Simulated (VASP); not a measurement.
Input of a VASP 6.6.1 run:

File POSCAR:

```
BaTiO3
1.0
    4.0914863015      0.0000000000      0.0000000000
    0.0000000000      4.0914863015      0.0000000000
    0.0000000000      0.0000000000      4.2357540449
Ba Ti O
1 1 3
Direct
    0.0000000000      0.0000000000      0.9926109041
    0.5000000000      0.5000000000      0.4745255187
    0.5000000000      0.5000000000      0.0315737051
    0.5000000000      0.0000000000      0.5146449361
    0.0000000000      0.5000000000      0.5146449361
```

INCAR.step1

```
SYSTEM = BaTiO3
PREC = Accurate
ENCUT = 520
ISMEAR = 0
SIGMA = 0.05
LREAL = .False.
LASPH = .True.
NELM = 60
NBANDS = 28
GGA = PE
ALGO = Normal
EDIFF = 1E-4
LWAVE = .True.
LCHARG = .False.
```

File INCAR.step2:

```
SYSTEM = BaTiO3
PREC = Accurate
ENCUT = 520
EDIFF = 1E-7
ISMEAR = 0
SIGMA = 0.05
LREAL = .False.
LASPH = .True.
NELM = 60
ALGO = Normal
ISIF = 2
LWAVE = .False.
LCHARG = .True.
METAGGA = R2SCAN
LMIXTAU = .True.
LELF = .True.
LVHAR = .True.
NBANDS = 28
ISTART = 1
```

The input KPOINTS:

```
regular mesh
0
Gamma
  8 8 8
  0 0 0
```

Potentials or basis: VASP PAW PBE potentials, release 64 (Ba_sv, Ti_sv, O).

Launch:

```bash
$ cat potpaw_PBE.64/Ba_sv/POTCAR potpaw_PBE.64/Ti_sv/POTCAR potpaw_PBE.64/O/POTCAR > POTCAR
$ cp INCAR.step1 INCAR
$ mpirun -np 1 vasp_std > vasp.out
$ cp INCAR.step2 INCAR
$ mpirun -np 1 vasp_std > vasp.out
```

Q: Predict the band gap on the k mesh.

A: 1.99 eV (least direct gap 2.51 eV).

Q: Estimate the pressure.

A: -11.3 GPa.

Q: Estimate the largest force.

A: 0.822 eV/Å.

Stress tensor (GPa, compression positive):
```
-11.43   0.00   0.00
  0.00 -11.43   0.00
  0.00   0.00 -11.12
```

Caveat: the cell differs from its parent crystal (strain +0.030 along x and y, +0.030 along z); the cell stands under tension; the PAW data sets were made with another functional, which shifts forces and pressure a little; spin-orbit coupling is left out, which moves the levels of the heavy elements. A k mesh can miss the band edges.

Run time: the r2SCAN single point behind this (5 atoms in its input) took 3.8 min of wall time on one MPI rank of AMD EPYC 9R45 (Zen 5). The host was shared with other jobs, which can slow a run.
